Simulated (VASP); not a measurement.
Set up this calculation in VASP 6.6.1, as the native input.

```
Task                   : single point
Functional             : PBEsol
Potentials or basis    : VASP PAW PBE potentials, release 64 (Be)
Cutoff                 : 600 eV
k mesh                 : 18 × 18 × 18
Occupations            : gaussian, width 0.1 eV
Spin                   : no spin polarisation
Dipole correction      : no
Further INCAR settings : ALGO = Normal; EDIFF = 1e-06; NBANDS = 7
```

The structure of Be lies in POSCAR:

```
Be
1.0
   -1.6349527907      1.6349527907      1.6349527907
    1.6349527907     -1.6349527907      1.6349527907
    1.6349527907      1.6349527907     -1.6349527907
Be
1
Direct
    0.0000000000      0.0000000000      0.0000000000
```

This isn't the form of Be at room conditions, which is hcp.

This cell differs from its parent crystal: Ba replaced by Be, lengths x 0.668, strained.

These files were run (other wordings do the same):

INCAR

```
SYSTEM = Be
  PREC = Accurate
  ENCUT = 600
  EDIFF = 1E-6
  ISMEAR = 0
  SIGMA = 0.1
  LREAL = .FALSE.
  LASPH = .TRUE.
  NELM = 120
  ALGO = Normal
  ISIF = 2
  LWAVE = .FALSE.
  LCHARG = .TRUE.
  GGA = PS
  LELF = .TRUE.
  LVHAR = .TRUE.
  NBANDS = 7
  GGA_COMPAT = .FALSE.
```

KPOINTS

```
Automatic mesh
0
G
  18 18 18
  0 0 0
```

Potentials or basis: VASP PAW PBE potentials, release 64 (Be).

Launch:

```sh
$ cat potpaw_PBE.64/Be/POTCAR > POTCAR
$ mpirun -np 1 vasp_std > vasp.out
```

It gave:

* Pressure: -23.9 GPa
* Band gap on the k mesh: zero (bands 1 and 2 overlap by 3.29 eV)

Caveat: the cell differs from its parent crystal (Ba replaced by Be, lengths x 0.668, strained); the cell stands under tension; the PAW data sets were made with another functional, which shifts forces and pressure a little.

Run time: 13 s on 1 thread of Intel(R) Xeon(R) Processor (Emerald Rapids), on a shared host, peak memory 0.15 GiB.
